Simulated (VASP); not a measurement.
# Si4Cl (Pnnm) in VASP: single point with PBE

Aim: the single point of Si4Cl with PBE.

Everything below comes from runs of VASP 6.6.1. Logs are shortened: lines on timing, memory, paths and dates and some standing lists are left out, and cuts for length are marked.

### 1 The cell of the first run

It takes space group Pnnm (No. 58, orthorhombic). The conventional cell has a = 5.497 Å, b = 8.081 Å, c = 7.157 Å, α = 90.00°, β = 90.00°, γ = 90.00°. Within 3.1 Å of Si (site symmetry 2) lie 3 Si at 2.32 to 2.42 Å and 1 Cl at 2.37 Å. Si (site symmetry m) has 3 Si at 2.32 to 2.40 Å within 3.1 Å. Cl (site symmetry 2/m) has 2 Si at 2.37 Å within 3.1 Å.

The cell was generated, and may not be a known phase.

### 2 Single point, PBE

Contents of INCAR:

```
SYSTEM = Si4Cl
PREC     = Accurate       ! precision mode
ENCUT    = 500            ! plane-wave cutoff, eV
EDIFF    = 1E-6           ! SCF threshold, eV
ISMEAR   = 0              ! smearing method
SIGMA    = 0.2            ! smearing width, eV
LREAL    = .False.        ! projectors in reciprocal space
LASPH    = .True.         ! aspherical terms in the spheres
NELM     = 120            ! most SCF steps
ALGO     = Normal         ! electronic algorithm
ISIF     = 2              ! what is computed and relaxed
LWAVE    = .False.        ! write WAVECAR
LCHARG   = .False.        ! write CHGCAR
GGA      = PE             ! functional
NBANDS   = 34             ! bands
GGA_COMPAT= .False.
```

Contents of KPOINTS:

```
Automatic mesh
0
Gamma
  3 3 3
  0 0 0
```

Contents of POSCAR:

```
Si4Cl
1.0
    5.4974046122      0.0000000000      0.0000000000
    0.0000000000      8.0805195993      0.0000000000
    0.0000000000      0.0000000000      7.1566041478
Si Cl
8 2
Direct
    0.5000000000      0.0000000000      0.3305942579
    0.0000000000      0.5000000000      0.1694057421
    0.5000000000      0.0000000000      0.6694057421
    0.0000000000      0.5000000000      0.8305942579
    0.6681758134      0.4055927514      0.0000000000
    0.3318241866      0.5944072486      0.0000000000
    0.1681758134      0.0944072486      0.5000000000
    0.8318241866      0.9055927514      0.5000000000
    0.5000000000      0.0000000000      0.0000000000
    0.0000000000      0.5000000000      0.5000000000
```

Potentials or basis: VASP PAW PBE potentials, release 64 (Si, Cl).

The run is started by

```
> cat potpaw_PBE.64/Si/POTCAR potpaw_PBE.64/Cl/POTCAR > POTCAR
> mpirun -np 1 vasp_std > vasp.out
```

OUTCAR:

```text
SYSTEM = Si4Cl
   PREC = Accurate
   ENCUT = 500
   EDIFF = 1E-6
   ISMEAR = 0
   LREAL = .False.
   LASPH = .True.
   NELM = 120
   ISIF = 2
   GGA = PE

 ion  position               nearest neighbor table
   1  0.500  0.000  0.331-   7 2.32   8 2.32   9 2.37   3 2.42
   2  0.000  0.500  0.169-   5 2.32   6 2.32  10 2.37   4 2.42
   3  0.500  0.000  0.669-   7 2.32   8 2.32   9 2.37   1 2.42
   4  0.000  0.500  0.831-   5 2.32   6 2.32  10 2.37   2 2.42
   5  0.668  0.406  0.000-   2 2.32   4 2.32   6 2.40
   6  0.332  0.594  0.000-   2 2.32   4 2.32   5 2.40
   7  0.168  0.094  0.500-   1 2.32   3 2.32   8 2.40
   8  0.832  0.906  0.500-   1 2.32   3 2.32   7 2.40
   9  0.500  0.000  0.000-   1 2.37   3 2.37
  10  0.000  0.500  0.500-   2 2.37   4 2.37

  LATTYP: Found a simple orthorhombic cell.
 ALAT       =     5.4974046122
 B/A-ratio  =     1.3018150660
 C/A-ratio  =     1.4698790010

  Lattice vectors:

 A1 = (  -5.4974046122,   0.0000000000,   0.0000000000)
 A2 = (   0.0000000000,   0.0000000000,   7.1566041478)
 A3 = (   0.0000000000,   8.0805195993,   0.0000000000)

Analysis of symmetry for initial positions (statically):
=====================================================================
 Subroutine PRICEL returns:
 Original cell was already a primitive cell.

 Routine SETGRP: Setting up the symmetry group for a
 simple orthorhombic supercell.

 Subroutine GETGRP returns: Found  8 space group operations
 (whereof  4 operations were pure point group operations)
 out of a pool of  8 trial point group operations.

The static configuration has the point symmetry C_2h.
 The point group associated with its full space group is D_2h.

Analysis of symmetry for dynamics (positions and initial velocities):
=====================================================================
 Subroutine PRICEL returns:
 Original cell was already a primitive cell.

 Routine SETGRP: Setting up the symmetry group for a
 simple orthorhombic supercell.

 Subroutine GETGRP returns: Found  8 space group operations
 (whereof  4 operations were pure point group operations)
 out of a pool of  8 trial point group operations.

The dynamic configuration has the point symmetry C_2h.
 The point group associated with its full space group is D_2h.

 Subroutine INISYM returns: Found  8 space group operations
 (whereof  4 operations are pure point group operations),
 and found     1 'primitive' translations

----------------------------------------------------------------------------------------

                                     Primitive cell

  volume of cell :     317.9099

  direct lattice vectors                    reciprocal lattice vectors
     5.497404612  0.000000000  0.000000000     0.181904020  0.000000000  0.000000000
     0.000000000  8.080519599  0.000000000     0.000000000  0.123754418  0.000000000
     0.000000000  0.000000000  7.156604148     0.000000000  0.000000000  0.139731076

  length of vectors
     5.497404612  8.080519599  7.156604148     0.181904020  0.123754418  0.139731076

  position of ions in fractional coordinates (direct lattice)
     0.500000000  0.000000000  0.330594258
     0.000000000  0.500000000  0.169405742
     0.500000000  0.000000000  0.669405742
     0.000000000  0.500000000  0.830594258
     0.668175813  0.405592751  0.000000000
     0.331824187  0.594407249  0.000000000
     0.168175813  0.094407249  0.500000000
     0.831824187  0.905592751  0.500000000
     0.500000000  0.000000000  0.000000000
     0.000000000  0.500000000  0.500000000

  ion indices of the primitive-cell ions
   primitive index   ion index
                 1           1
                 2           2
                 3           3
                 4           4
                 5           5
                 6           6
                 7           7
                 8           8
                 9           9
                10          10

----------------------------------------------------------------------------------------

 KPOINTS: Automatic mesh

Automatic generation of k-mesh.
 Grid dimensions read from file:
 generate k-points for:    3    3    3

 Generating k-lattice:

  Cartesian coordinates                     Fractional coordinates (reciprocal lattice)
     0.060634673  0.000000000  0.000000000     0.333333333  0.000000000  0.000000000
     0.000000000  0.041251473  0.000000000     0.000000000  0.333333333  0.000000000
     0.000000000  0.000000000  0.046577025     0.000000000  0.000000000  0.333333333

  Length of vectors
     0.060634673  0.041251473  0.046577025

  Shift w.r.t. Gamma in fractional coordinates (k-lattice)
     0.000000000  0.000000000  0.000000000

 Subroutine IBZKPT returns following result:
 ===========================================

 Found      8 irreducible k-points:

 Following reciprocal coordinates:
            Coordinates               Weight
  0.000000  0.000000  0.000000      1.000000
  0.333333  0.000000  0.000000      2.000000
  0.000000  0.333333  0.000000      2.000000
  0.333333  0.333333  0.000000      4.000000
  0.000000  0.000000  0.333333      2.000000
  0.333333  0.000000  0.333333      4.000000
  0.000000  0.333333  0.333333      4.000000
  0.333333  0.333333  0.333333      8.000000
   k-points           NKPTS =      8   k-points in BZ     NKDIM =      8   number of bands    NBANDS=     34
   number of dos      NEDOS =    301   number of ions     NIONS =     10
   total plane-waves  NPLWV = 129600
   dimension x,y,z NGX =    40 NGY =   60 NGZ =   54
   dimension x,y,z NGXF=    80 NGYF=  120 NGZF=  108
   ions per type =               8   2
   NGX,Y,Z   is equivalent  to a cutoff of  12.10, 12.34, 12.54 a.u.
   NGXF,Y,Z  is equivalent  to a cutoff of  24.19, 24.69, 25.09 a.u.
 SYSTEM =  Si4Cl
   PREC   = accura    normal or accurate (medium, high low for compatibility)
   ISTART =      0    job   : 0-new  1-cont  2-samecut
   ICHARG =      2    charge: 1-file 2-atom 10-const
   ISPIN  =      1    spin polarized calculation?
   LNONCOLLINEAR =      F non collinear calculations
   LSORBIT =      F    spin-orbit coupling
   LASPH  =      T    aspherical Exc in radial PAW
   ENCUT  =  500.0 eV  36.75 Ry    6.06 a.u.  10.02 14.73 13.05*2*pi/ulx,y,z
   NELM   =    120;   NELMIN=  2; NELMDL= -5     # of ELM steps
   EDIFF  = 0.1E-05   stopping-criterion for ELM
   LREAL  =      F    real-space projection
   EDIFFG = 0.1E-04   stopping-criterion for IOM
   NSW    =      0    number of steps for IOM
   IBRION =     -1    ionic relax: 0-MD 1-quasi-New 2-CG
   NFREE  =      0    steps in history (QN), initial steepest desc. (CG)
   ISIF   =      2    stress and relaxation
   ISYM   =      2    0-nonsym 1-usesym 2-fastsym
   POTIM  = 0.5000    time-step for ionic-motion
   TEBEG  =    0.0;   TEEND  =   0.0 temperature during run
   PSTRESS=    0.0 pullay stress
   NELECT =      46.0000    total number of electrons
   NUPDOWN=      -1.0000    fix difference up-down
   EMIN   =  10.00;   EMAX   =-10.00  energy-range for DOS
   EFERMI =   0.00;   METHOD = LEGACY
   ISMEAR =     0;   SIGMA  =   0.20  broadening in eV -4-tet -1-fermi 0-gaus
   EFERMI_NEDOS =   21; number of points for ismear=-14 and -15
   IALGO  =     38    algorithm
   IMIX   =      4    mixing-type and parameters
     AMIX     =   0.40;   BMIX     =  1.00
     AMIX_MAG =   1.60;   BMIX_MAG =  1.00
  volume/ion in A,a.u.               =      31.79       214.54
  Fermi-wavevector in a.u.,A,eV,Ry     =   0.859461  1.624146 10.050256  0.738673
  Thomas-Fermi vector in A             =   1.976819
   LORBIT       =      0    0 simple, 1 ext, 2 COOP (PROOUT), +10 PAW based schemes
   GGA     = PE    functional components
   LHFCALC =     F    Hartree Fock is set to
   AEXX    =    0.0000 exact exchange contribution
   IVDW    =     0    specifies the selected vdW correction
   LEPSILON=     F    determine dielectric tensor
   LRPA    =     F    only Hartree local field effects (RPA)
 non-spin polarized calculation
 Gauss-broadening in eV      SIGMA  =   0.20
  energy-cutoff  :      500.00
  volume of cell :      317.91
 maximum number of plane-waves:      8093
   NGX = 21   NGY = 29   NGZ = 27

 number of electron      46.0000003 magnetization

 Free energy of the ion-electron system (eV)
  ---------------------------------------------------
  ext. energy  EPLUGINS =         0.00000000
  ---------------------------------------------------
  free energy    TOTEN  =       -40.81957268 eV

  energy without entropy =      -40.74023569  energy(sigma->0) =      -40.77990418

 E-fermi :   2.1175     XC(G=0):  -7.2728

 val. band max:        2.0495482580   @ k =   0.0000   0.3333   0.3333
 cond. band min:       2.1493339661   @ k =   0.0000   0.3333   0.0000
 fundamental gap:      0.0997857081
 Fermi energy:         2.1175469900

 k-point     1 :       0.0000    0.0000    0.0000
  band No.  band energies     occupation
      1     -14.5778      2.00000
      2     -14.5644      2.00000
      3      -9.0056      2.00000
      4      -8.9430      2.00000
      5      -6.4072      2.00000
      6      -6.2647      2.00000
[... 26 lines left out ...]
     33       6.8578      0.00000
     34       7.0085      0.00000

 k-point     2 :       0.3333    0.0000    0.0000
  band No.  band energies     occupation
      1     -14.5723      2.00000
      2     -14.5656      2.00000
      3      -8.6860      2.00000
      4      -8.6380      2.00000
      5      -6.4664      2.00000
      6      -6.4206      2.00000
[... 26 lines left out ...]
     33       5.6848      0.00000
     34       6.0862      0.00000
[... 183 lines left out ...]
     33       6.5066      0.00000
     34       6.5700      0.00000

 k-point     8 :       0.3333    0.3333    0.3333
  band No.  band energies     occupation
      1     -14.5641      2.00000
      2     -14.5624      2.00000
      3      -8.8824      2.00000
      4      -8.8736      2.00000
      5      -6.5013      2.00000
      6      -6.4890      2.00000
[... 26 lines left out ...]
     33       5.7310      0.00000
     34       5.9466      0.00000

------------------------ aborting loop because EDIFF is reached ----------------------------------------

  FORCE on cell =-STRESS in cart. coord.  units (eV):
  Direction    XX          YY          ZZ          XY          YZ          ZX
  --------------------------------------------------------------------------------------
  -------------------------------------------------------------------------------------
  Total        0.4135993      1.4534539      1.1151437      0.0000000      0.0000000      0.0000000
  in kB        2.0844256      7.3250038      5.6200144      0.0000000      0.0000000      0.0000000
  external PRESSURE =       5.0098146 kB  Pullay stress =       0.0000000 kB

 VOLUME and BASIS-vectors are now :
 -----------------------------------------------------------------------------
  energy-cutoff  :      500.00
  volume of cell :      317.91
      direct lattice vectors                 reciprocal lattice vectors
     5.497404612  0.000000000  0.000000000     0.181904020  0.000000000  0.000000000
     0.000000000  8.080519599  0.000000000     0.000000000  0.123754418  0.000000000
     0.000000000  0.000000000  7.156604148     0.000000000  0.000000000  0.139731076

 POSITION                                       TOTAL-FORCE (eV/Angst)
 -----------------------------------------------------------------------------------
      2.74870      0.00000      2.36593         0.000000      0.000000      0.005647
      0.00000      4.04026      1.21237         0.000000      0.000000     -0.005647
      2.74870      0.00000      4.79067         0.000000      0.000000     -0.005647
      0.00000      4.04026      5.94423         0.000000      0.000000      0.005647
      3.67323      3.27740      0.00000         0.025452      0.015750      0.000000
      1.82417      4.80312      0.00000        -0.025452     -0.015750     -0.000000
      0.92453      0.76286      3.57830         0.025452     -0.015750      0.000000
      4.57287      7.31766      3.57830        -0.025452      0.015750      0.000000
      2.74870      0.00000      0.00000         0.000000      0.000000      0.000000
      0.00000      4.04026      3.57830         0.000000      0.000000      0.000000
 -----------------------------------------------------------------------------------
    total drift:                                0.000000      0.000000     -0.000000

  FREE ENERGIE OF THE ION-ELECTRON SYSTEM (eV)
  ---------------------------------------------------
  free  energy   TOTEN  =       -40.8195726756 eV

  energy  without entropy=      -40.7402356923  energy(sigma->0) =      -40.77990418
```

It took 2 min on 1 thread of Intel Xeon 8481C, shared host; peak memory 0.36 GiB.

Results:

| Property | Result |
| --- | --- |
| Free energy | -40.8196 eV |
| Pressure | 0.5 GPa |
| Largest force | 0.030 eV/Å |
| Band gap on the k mesh | zero (bands 23 and 24 overlap by 1.61 eV) |

Forces in eV/Å, atoms in the order of the input:
```
Si   0.000  0.000  0.006
Si   0.000  0.000 -0.006
Si   0.000  0.000 -0.006
Si   0.000  0.000  0.006
Si   0.025  0.016  0.000
Si  -0.025 -0.016  0.000
Si   0.025 -0.016  0.000
Si  -0.025  0.016  0.000
Cl   0.000  0.000  0.000
Cl   0.000  0.000  0.000
```

Caveat: the k points lie up to 0.38 Å⁻¹ apart, too coarse for converged energies and pressures of a metal.

The gap in the log of VASP goes by the Fermi energy; the results here count the filled bands.